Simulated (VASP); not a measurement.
# HgTe (F-43m) in VASP: notebook

Aim: see how the results for HgTe move with the level of theory and the settings. Levels: PBE, r2SCAN. Tasks: single point.

Everything below comes from runs of VASP 6.6.1. Logs are shortened: lines on timing, memory, paths and dates and some standing lists are left out, and cuts for length are marked.

## 1. The cell of the first run

It takes space group F-43m (No. 216, cubic). The conventional cell has a = 6.654 Å, b = 6.654 Å, c = 6.654 Å, α = 90.00°, β = 90.00°, γ = 90.00°. Within 3.8 Å of Hg (site symmetry -43m) lie 4 Te at 2.88 Å. Within 3.8 Å of Te (site symmetry -43m) lie 4 Hg at 2.88 Å.

## 2. Single point, PBE

Input file INCAR:

```
ALGO = Normal
EDIFF = 1E-6
ENCUT = 500
GGA = PE
GGA_COMPAT = False
ISIF = 2
ISMEAR = -1
LASPH = True
LCHARG = True
LELF = True
LREAL = False
LVHAR = True
LWAVE = False
NBANDS = 16
NELM = 120
PREC = Accurate
SIGMA = 0.02
```

Input file KPOINTS:

```
k-points
0
Gamma
  6 6 6
```

Input file POSCAR:

```
HgTe
1.0
    0.0000000000      3.3268548806      3.3268548806
    3.3268548806      0.0000000000      3.3268548806
    3.3268548806      3.3268548806      0.0000000000
Hg Te
1 1
Direct
    0.0000000000      0.0000000000      0.0000000000
    0.2500000000      0.2500000000      0.2500000000
```

Potentials or basis: VASP PAW PBE potentials, release 64 (Hg, Te).

Run with:

```console
$ cat potpaw_PBE.64/Hg/POTCAR potpaw_PBE.64/Te/POTCAR > POTCAR
$ mpirun -np 1 vasp_std > vasp.out
```

OUTCAR:

```text
EDIFF = 1E-6
   ENCUT = 500
   GGA = PE
   ISIF = 2
   ISMEAR = -1
   LASPH = True
   LREAL = False
   NELM = 120
   PREC = Accurate

 ion  position               nearest neighbor table
   1  0.000  0.000  0.000-   2 2.88   2 2.88   2 2.88   2 2.88
   2  0.250  0.250  0.250-   1 2.88   1 2.88   1 2.88   1 2.88

  LATTYP: Found a face centered cubic cell.
 ALAT       =     6.6537097612

  Lattice vectors:

 A1 = (   0.0000000000,   3.3268548806,   3.3268548806)
 A2 = (   3.3268548806,   0.0000000000,   3.3268548806)
 A3 = (   3.3268548806,   3.3268548806,   0.0000000000)

Analysis of symmetry for initial positions (statically):
=====================================================================
 Subroutine PRICEL returns:
 Original cell was already a primitive cell.

 Routine SETGRP: Setting up the symmetry group for a
 face centered cubic supercell.

 Subroutine GETGRP returns: Found 24 space group operations
 (whereof 24 operations were pure point group operations)
 out of a pool of 48 trial point group operations.

The static configuration has the point symmetry T_d .

Analysis of symmetry for dynamics (positions and initial velocities):
=====================================================================
 Subroutine PRICEL returns:
 Original cell was already a primitive cell.

 Routine SETGRP: Setting up the symmetry group for a
 face centered cubic supercell.

 Subroutine GETGRP returns: Found 24 space group operations
 (whereof 24 operations were pure point group operations)
 out of a pool of 48 trial point group operations.

The dynamic configuration has the point symmetry T_d .

 Subroutine INISYM returns: Found 24 space group operations
 (whereof 24 operations are pure point group operations),
 and found     1 'primitive' translations

----------------------------------------------------------------------------------------

                                     Primitive cell

  volume of cell :      73.6430

  direct lattice vectors                    reciprocal lattice vectors
     0.000000000  3.326854881  3.326854881    -0.150292098  0.150292098  0.150292098
     3.326854881  0.000000000  3.326854881     0.150292098 -0.150292098  0.150292098
     3.326854881  3.326854881  0.000000000     0.150292098  0.150292098 -0.150292098

  length of vectors
     4.704883292  4.704883292  4.704883292     0.260313550  0.260313550  0.260313550

  position of ions in fractional coordinates (direct lattice)
     0.000000000  0.000000000  0.000000000
     0.250000000  0.250000000  0.250000000

  ion indices of the primitive-cell ions
   primitive index   ion index
                 1           1
                 2           2

----------------------------------------------------------------------------------------

 KPOINTS: k-points

Automatic generation of k-mesh.
 Grid dimensions read from file:
 generate k-points for:    6    6    6

 Generating k-lattice:

  Cartesian coordinates                     Fractional coordinates (reciprocal lattice)
    -0.025048683  0.025048683  0.025048683     0.166666667  0.000000000  0.000000000
     0.025048683 -0.025048683  0.025048683     0.000000000  0.166666667  0.000000000
     0.025048683  0.025048683 -0.025048683     0.000000000  0.000000000  0.166666667

  Length of vectors
     0.043385592  0.043385592  0.043385592

  Shift w.r.t. Gamma in fractional coordinates (k-lattice)
     0.000000000  0.000000000  0.000000000

 Subroutine IBZKPT returns following result:
 ===========================================

 Found     16 irreducible k-points:

 Following reciprocal coordinates:
            Coordinates               Weight
  0.000000  0.000000  0.000000      1.000000
  0.166667  0.000000  0.000000      8.000000
  0.333333  0.000000  0.000000      8.000000
  0.500000  0.000000  0.000000      4.000000
  0.166667  0.166667  0.000000      6.000000
  0.333333  0.166667  0.000000     24.000000
[... 8 lines left out ...]
 -0.333333  0.333333  0.166667     24.000000
 -0.333333  0.500000  0.166667     12.000000
   k-points           NKPTS =     16   k-points in BZ     NKDIM =     16   number of bands    NBANDS=     16
   number of dos      NEDOS =    301   number of ions     NIONS =      2
   total plane-waves  NPLWV =  46656
   dimension x,y,z NGX =    36 NGY =   36 NGZ =   36
   dimension x,y,z NGXF=    72 NGYF=   72 NGZF=   72
   ions per type =               1   1
   NGX,Y,Z   is equivalent  to a cutoff of  12.72, 12.72, 12.72 a.u.
   NGXF,Y,Z  is equivalent  to a cutoff of  25.44, 25.44, 25.44 a.u.
 SYSTEM =  unknown system
   PREC   = accura    normal or accurate (medium, high low for compatibility)
   ISTART =      0    job   : 0-new  1-cont  2-samecut
   ICHARG =      2    charge: 1-file 2-atom 10-const
   ISPIN  =      1    spin polarized calculation?
   LNONCOLLINEAR =      F non collinear calculations
   LSORBIT =      F    spin-orbit coupling
   LASPH  =      T    aspherical Exc in radial PAW
   ENCUT  =  500.0 eV  36.75 Ry    6.06 a.u.   8.58  8.58  8.58*2*pi/ulx,y,z
   NELM   =    120;   NELMIN=  2; NELMDL= -5     # of ELM steps
   EDIFF  = 0.1E-05   stopping-criterion for ELM
   LREAL  =      F    real-space projection
   EDIFFG = 0.1E-04   stopping-criterion for IOM
   NSW    =      0    number of steps for IOM
   IBRION =     -1    ionic relax: 0-MD 1-quasi-New 2-CG
   NFREE  =      0    steps in history (QN), initial steepest desc. (CG)
   ISIF   =      2    stress and relaxation
   ISYM   =      2    0-nonsym 1-usesym 2-fastsym
   POTIM  = 0.5000    time-step for ionic-motion
   TEBEG  =    0.0;   TEEND  =   0.0 temperature during run
   PSTRESS=    0.0 pullay stress
   NELECT =      18.0000    total number of electrons
   NUPDOWN=      -1.0000    fix difference up-down
   EMIN   =  10.00;   EMAX   =-10.00  energy-range for DOS
   EFERMI =   0.00;   METHOD = LEGACY
   ISMEAR =    -1;   SIGMA  =   0.02  broadening in eV -4-tet -1-fermi 0-gaus
   EFERMI_NEDOS =   21; number of points for ismear=-14 and -15
   IALGO  =     38    algorithm
   IMIX   =      4    mixing-type and parameters
     AMIX     =   0.40;   BMIX     =  1.00
     AMIX_MAG =   1.60;   BMIX_MAG =  1.00
  volume/ion in A,a.u.               =      36.82       248.48
  Fermi-wavevector in a.u.,A,eV,Ry     =   1.023580  1.934286 14.255043  1.047716
  Thomas-Fermi vector in A             =   2.157321
   LORBIT       =      0    0 simple, 1 ext, 2 COOP (PROOUT), +10 PAW based schemes
   GGA     = PE    functional components
   LHFCALC =     F    Hartree Fock is set to
   AEXX    =    0.0000 exact exchange contribution
   IVDW    =     0    specifies the selected vdW correction
   LEPSILON=     F    determine dielectric tensor
   LRPA    =     F    only Hartree local field effects (RPA)
 non-spin polarized calculation
  energy-cutoff  :      500.00
  volume of cell :       73.64
 maximum number of plane-waves:      1893
 NGX is ok and might be reduce to    36

 number of electron      17.9999998 magnetization

 Free energy of the ion-electron system (eV)
  ---------------------------------------------------
  ext. energy  EPLUGINS =         0.00000000
  ---------------------------------------------------
  free energy    TOTEN  =        -3.64159767 eV

  energy without entropy =       -3.64124393  energy(sigma->0) =       -3.64142080

 E-fermi :   2.2405     XC(G=0):  -8.3496

 val. band max:        2.2266791934   @ k =   0.0000   0.0000   0.0000
 cond. band min:       2.9250759769   @ k =   0.5000   0.0000   0.0000
 fundamental gap:      0.6983967835
 Fermi energy:         2.2405436894

 k-point     1 :       0.0000    0.0000    0.0000
  band No.  band energies     occupation
      1      -9.1779      2.00000
      2      -4.6627      2.00000
      3      -4.6627      2.00000
      4      -4.6627      2.00000
      5      -4.2326      2.00000
      6      -4.2326      2.00000
[... 8 lines left out ...]
     15      11.6514      0.00000
     16      11.6514      0.00000

 k-point     2 :       0.1667    0.0000    0.0000
  band No.  band energies     occupation
      1      -9.0677      2.00000
      2      -4.6332      2.00000
      3      -4.6332      2.00000
      4      -4.6050      2.00000
      5      -4.2344      2.00000
      6      -4.2344      2.00000
[... 8 lines left out ...]
     15      10.7894      0.00000
     16      10.7894      0.00000

 k-point     3 :       0.3333    0.0000    0.0000
  band No.  band energies     occupation
      1      -8.8332      2.00000
      2      -4.5818      2.00000
      3      -4.5818      2.00000
      4      -4.3448      2.00000
      5      -4.2270      2.00000
      6      -4.2270      2.00000
[... 8 lines left out ...]
     15      11.0586      0.00000
     16      11.0586      0.00000

 k-point     4 :       0.5000    0.0000    0.0000
  band No.  band energies     occupation
      1      -8.7083      2.00000
      2      -4.5615      2.00000
      3      -4.5615      2.00000
      4      -4.2158      2.00000
      5      -4.2158      2.00000
      6      -3.9814      2.00000
[... 8 lines left out ...]
     15      12.1564      0.00000
     16      12.1564      0.00000

 k-point     5 :       0.1667    0.1667    0.0000
  band No.  band energies     occupation
      1      -9.0306      2.00000
      2      -4.6287      2.00000
      3      -4.6027      2.00000
      4      -4.6027      2.00000
      5      -4.2503      2.00000
      6      -4.2200      2.00000
[... 8 lines left out ...]
     15      10.6041      0.00000
     16      11.8008      0.00000

 k-point     6 :       0.3333    0.1667    0.0000
  band No.  band energies     occupation
      1      -8.8355      2.00000
      2      -4.5782      2.00000
      3      -4.5434      2.00000
      4      -4.4514      2.00000
      5      -4.2350      2.00000
      6      -4.2100      2.00000
[... 8 lines left out ...]
     15      11.5682      0.00000
     16      11.8350      0.00000

 k-point     7 :       0.5000    0.1667    0.0000
  band No.  band energies     occupation
      1      -8.6696      2.00000
      2      -4.5445      2.00000
      3      -4.5181      2.00000
      4      -4.2677      2.00000
      5      -4.2115      2.00000
      6      -3.9939      2.00000
[... 8 lines left out ...]
     15      11.7670      0.00000
     16      12.2617      0.00000

 k-point     8 :      -0.3333    0.1667    0.0000
  band No.  band energies     occupation
      1      -8.7116      2.00000
      2      -4.5425      2.00000
      3      -4.5418      2.00000
      4      -4.2538      2.00000
      5      -4.2374      2.00000
      6      -4.1148      2.00000
[... 8 lines left out ...]
     15      11.0264      0.00000
     16      12.2019      0.00000

 k-point     9 :      -0.1667    0.1667    0.0000
  band No.  band energies     occupation
      1      -8.9145      2.00000
      2      -4.5993      2.00000
      3      -4.5780      2.00000
      4      -4.4981      2.00000
      5      -4.2483      2.00000
      6      -4.2155      2.00000
[... 8 lines left out ...]
     15      11.0502      0.00000
     16      11.3026      0.00000

 k-point    10 :       0.3333    0.3333    0.0000
  band No.  band energies     occupation
      1      -8.7146      2.00000
      2      -4.5110      2.00000
      3      -4.4668      2.00000
      4      -4.4668      2.00000
      5      -4.1948      2.00000
      6      -4.1868      2.00000
[... 8 lines left out ...]
     15      12.1889      0.00000
     16      13.5403      0.00000

 k-point    11 :       0.5000    0.3333    0.0000
  band No.  band energies     occupation
      1      -8.5882      2.00000
      2      -4.4943      2.00000
      3      -4.4304      2.00000
      4      -4.3674      2.00000
      5      -4.1963      2.00000
      6      -3.9428      2.00000
[... 8 lines left out ...]
     15      12.4881      0.00000
     16      13.2262      0.00000

 k-point    12 :      -0.3333    0.3333    0.0000
  band No.  band energies     occupation
      1      -8.5877      2.00000
      2      -4.5076      2.00000
      3      -4.4649      2.00000
      4      -4.2772      2.00000
      5      -4.2246      2.00000
      6      -3.8594      2.00000
[... 8 lines left out ...]
     15      11.2081      0.00000
     16      13.8354      0.00000

 k-point    13 :       0.5000    0.5000    0.0000
  band No.  band energies     occupation
      1      -8.5452      2.00000
      2      -4.4810      2.00000
      3      -4.3886      2.00000
      4      -4.3886      2.00000
      5      -4.1821      2.00000
      6      -3.8686      2.00000
[... 8 lines left out ...]
     15      12.4636      0.00000
     16      13.4563      0.00000

 k-point    14 :       0.5000    0.3333    0.1667
  band No.  band energies     occupation
      1      -8.6720      2.00000
      2      -4.5175      2.00000
      3      -4.4987      2.00000
      4      -4.3382      2.00000
      5      -4.2122      2.00000
      6      -4.0927      2.00000
[... 8 lines left out ...]
     15      12.2566      0.00000
     16      13.0847      0.00000

 k-point    15 :      -0.3333    0.3333    0.1667
  band No.  band energies     occupation
      1      -8.5877      2.00000
      2      -4.4984      2.00000
      3      -4.4745      2.00000
      4      -4.2698      2.00000
      5      -4.2359      2.00000
      6      -3.8486      2.00000
[... 8 lines left out ...]
     15      12.3921      0.00000
     16      12.9794      0.00000

 k-point    16 :      -0.3333    0.5000    0.1667
  band No.  band energies     occupation
      1      -8.5458      2.00000
      2      -4.4733      2.00000
      3      -4.4337      2.00000
      4      -4.3230      2.00000
      5      -4.2161      2.00000
      6      -3.7773      2.00000
[... 8 lines left out ...]
     15      12.8611      0.00000
     16      13.0988      0.00000

------------------------ aborting loop because EDIFF is reached ----------------------------------------

  FORCE on cell =-STRESS in cart. coord.  units (eV):
  Direction    XX          YY          ZZ          XY          YZ          ZX
  --------------------------------------------------------------------------------------
  -------------------------------------------------------------------------------------
  Total        0.0269351      0.0269351      0.0269351      0.0000000      0.0000000     -0.0000000
  in kB        0.5859997      0.5859997      0.5859997      0.0000000      0.0000000     -0.0000000
  external PRESSURE =       0.5859997 kB  Pullay stress =       0.0000000 kB

 VOLUME and BASIS-vectors are now :
 -----------------------------------------------------------------------------
  energy-cutoff  :      500.00
  volume of cell :       73.64
      direct lattice vectors                 reciprocal lattice vectors
     0.000000000  3.326854881  3.326854881    -0.150292098  0.150292098  0.150292098
     3.326854881  0.000000000  3.326854881     0.150292098 -0.150292098  0.150292098
     3.326854881  3.326854881  0.000000000     0.150292098  0.150292098 -0.150292098

 POSITION                                       TOTAL-FORCE (eV/Angst)
 -----------------------------------------------------------------------------------
      0.00000      0.00000      0.00000        -0.000000     -0.000000     -0.000000
      1.66343      1.66343      1.66343         0.000000      0.000000      0.000000
 -----------------------------------------------------------------------------------
    total drift:                                0.000000      0.000000      0.000000

  FREE ENERGIE OF THE ION-ELECTRON SYSTEM (eV)
  ---------------------------------------------------
  free  energy   TOTEN  =        -3.6415976741 eV

  energy  without entropy=       -3.6412439280  energy(sigma->0) =       -3.64142080
```

It took 22 s on 1 thread of Intel Xeon 8481C, shared host; peak memory 0.21 GiB.

Results:

```
Free energy            : -3.6416 eV
Pressure               : 0.1 GPa
Band gap on the k mesh : zero (filled and empty bands touch)
```

Caveat: semilocal functionals underestimate gaps, and a narrow one can read as zero; spin-orbit coupling is left out, which moves the levels of the heavy elements.

## 3. Single point, PBE (37.93 Å³/atom)

This run uses another cell than the first one, of 37.93 Å³/atom.

Input file INCAR:

```
SYSTEM = HgTe
PREC = Accurate
ENCUT = 500
EDIFF = 1E-6
ISMEAR = -1
SIGMA = 0.02
LREAL = .FALSE.
LASPH = .TRUE.
NELM = 120
ALGO = Normal
ISIF = 2
LWAVE = .FALSE.
LCHARG = .FALSE.
GGA = PE
NBANDS = 16
GGA_COMPAT = .FALSE.
```

Input file KPOINTS:

```
regular mesh
0
G
  6 6 6
  0 0 0
```

Input file POSCAR:

```
HgTe
1.0
    0.0000000000      3.3597961802      3.3597961802
    3.3597961802      0.0000000000      3.3597961802
    3.3597961802      3.3597961802      0.0000000000
Hg Te
1 1
Direct
    0.0000000000      0.0000000000      0.0000000000
    0.2500000000      0.2500000000      0.2500000000
```

Potentials or basis: VASP PAW PBE potentials, release 64 (Hg, Te).

Run with:

```console
$ cat potpaw_PBE.64/Hg/POTCAR potpaw_PBE.64/Te/POTCAR > POTCAR
$ mpirun -np 1 vasp_std > vasp.out
```

Run time: 18 s. Hardware: 1 thread of Intel Xeon 8481C, shared host; peak memory 0.21 GiB.

The run converged. Its results:

| Quantity | Value |
| --- | --- |
| Free energy | -3.6361 eV |
| Pressure | -0.9 GPa |
| Band gap on the k mesh | zero (filled and empty bands touch) |

Levels at points of the mesh, in eV from the Fermi level:
```
           k point  band 6  band 7  band 8  band 9  band 10  band 11  band 12  band 13
(0.00, 0.00, 0.00)   -6.36   -1.01   -0.01   -0.01    -0.01     4.40     4.40     4.40
(0.50, 0.00, 0.00)   -6.13   -4.79   -0.79   -0.79     0.68     5.11     5.11     6.73
(0.50, 0.50, 0.00)   -6.03   -4.84   -1.83   -1.83     1.89     2.76     7.81     8.37
```

Caveat: semilocal functionals underestimate gaps, and a narrow one can read as zero; spin-orbit coupling is left out, which moves the levels of the heavy elements.

[end of part 1 of 2]

The gap in the log of VASP goes by the Fermi energy; the results here count the filled bands.